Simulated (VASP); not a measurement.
Set up this calculation in VASP 6.6.1, as the native input.

```yaml
Task: single point
Functional: PBE
Potentials_or_basis: VASP PAW PBE potentials, release 64 (Sr_sv, Ti_sv, O, H)
Cutoff: 520 eV
k_mesh: 2 × 2 × 2
Occupations: gaussian, width 0.05 eV
Spin: collinear spin
Dipole_correction: no
Further_INCAR_settings: LREAL = Auto; ALGO = Normal; EDIFF = 1e-06; NBANDS = 190
```

The structure of Sr8Ti8HO24 (a cell with a defect) lies in POSCAR:

```
Sr8Ti8HO24
1.0
    7.8105600000      0.0000000000      0.0000000000
    0.0000000000      7.8105600000      0.0000000000
    0.0000000000      0.0000000000      7.8105600000
Sr Ti O H
8 8 24 1
Direct
    0.2525571231      0.2521305121      0.2517426705
    0.2554890225      0.2440215337      0.7518133604
    0.2654743055      0.7576742485      0.2517295828
    0.2606928588      0.7563617509      0.7520492724
    0.7402495005      0.2482843446      0.2519455715
    0.7421258691      0.2433752369      0.7518646710
    0.7289956509      0.7609791697      0.2517873527
    0.7405397521      0.7520460248      0.7521623908
   -0.0018938780     -0.0086516998      0.0054989168
   -0.0019399160     -0.0088374983      0.4985863867
   -0.0011552739      0.4929398636     -0.0145857715
   -0.0010397925      0.4931198163      0.5187684954
    0.4980743953      0.0037556799      0.0013259884
    0.4979673175      0.0036861325      0.5021952492
    0.4982007228      0.5013972496      0.0007882269
    0.4981288471      0.5014448673      0.5026383254
    0.2471742099     -0.0006901311     -0.0024348463
    0.2472064792     -0.0014608741      0.5057456716
    0.2463643763      0.5043285839      0.0143974856
    0.2462682826      0.5054303682      0.4892874439
    0.7487983983      0.0045514055      0.0062882699
    0.7488096588      0.0054236456      0.4970059805
    0.7501586694      0.5002633803     -0.0162756304
    0.7503045139      0.4996382521      0.5200439349
    0.0009417030      0.2551560318     -0.0315992656
    0.0017226235      0.2554093302      0.5350019713
   -0.0049200062      0.7500117802      0.0490012166
   -0.0056535247      0.7498823657      0.4544548983
    0.4961049772      0.2520972796      0.0098511790
    0.4953614644      0.2521484471      0.4935231237
    0.5003726722      0.7526243195     -0.0060753693
    0.5012371779      0.7527021330      0.5092993735
    0.0021230446      0.0407447169      0.2515589630
   -0.0061765543     -0.0337850463      0.7514753846
   -0.0162025871      0.4723580573      0.2518731340
    0.0130508360      0.5463816950      0.7520250282
    0.4940587721     -0.0042133779      0.2516235347
    0.5018708541      0.0104702566      0.7516648344
    0.5124062184      0.5100854236      0.2517077450
    0.4833138289      0.4937410670      0.7516978662
    0.9918959441      0.5983744306      0.2526005718
```

These files were run (other wordings do the same):

INCAR

```
SYSTEM = Sr8Ti8HO24
ALGO     = Normal         ! electronic algorithm
EDIFF    = 1E-6           ! SCF threshold, eV
ENCUT    = 520            ! plane-wave cutoff, eV
GGA      = PE             ! functional
ISIF     = 2              ! what is computed and relaxed
ISMEAR   = 0              ! smearing method
ISPIN    = 2              ! spin polarisation
LASPH    = .TRUE.         ! aspherical terms in the spheres
LCHARG   = .FALSE.        ! write CHGCAR
LMAXMIX  = 4              ! l up to which the mixer works
LORBIT   = 11             ! projections on sites
LREAL    = Auto         
LUSENCCL = .FALSE.      
LWAVE    = .FALSE.        ! write WAVECAR
MAGMOM   = 0 0 0 0 0 0 0.5 0 0 0 0 0 0 0 0 0 0 0 0 0 0 0 0 0 0 0 0 0.5 0 0 0 0 0 0 0.5 0 0 0 0 0 0.5 ! initial moments
NBANDS   = 190            ! bands
NELM     = 150            ! most SCF steps
PREC     = Accurate       ! precision mode
SIGMA    = 0.05           ! smearing width, eV
```

KPOINTS

```
k-points
0
G
  2 2 2
  0 0 0
```

Potentials or basis: VASP PAW PBE potentials, release 64 (Sr_sv, Ti_sv, O, H).

Command:

```bash
$ cat potpaw_PBE.64/Sr_sv/POTCAR potpaw_PBE.64/Ti_sv/POTCAR potpaw_PBE.64/O/POTCAR potpaw_PBE.64/H/POTCAR > POTCAR
$ mpirun -np 1 vasp_std > vasp.out
```

It gave:

- Pressure: 6.5 GPa
- Largest force: 0.083 eV/Å
- Net moment: -0.01 μB per cell
- Valence electrons inside the program's atomic spheres: Sr 8.01, 8.02, 8.03, 8.04 (each value once); Ti 10.28, 10.36, 10.37, 10.35, 10.32 (each value once); O 5.06, 5.05, 5.04, 5.07, 5.17, 5.09 (each value once); H 0.74

Caveat: the k points lie up to 0.40 Å⁻¹ apart.

Run time: 11 min on 1 × NVIDIA H100 80GB with 1 thread of AMD EPYC 7R13 Processor (Zen 3) (shared host), peak memory 2.2 GiB.
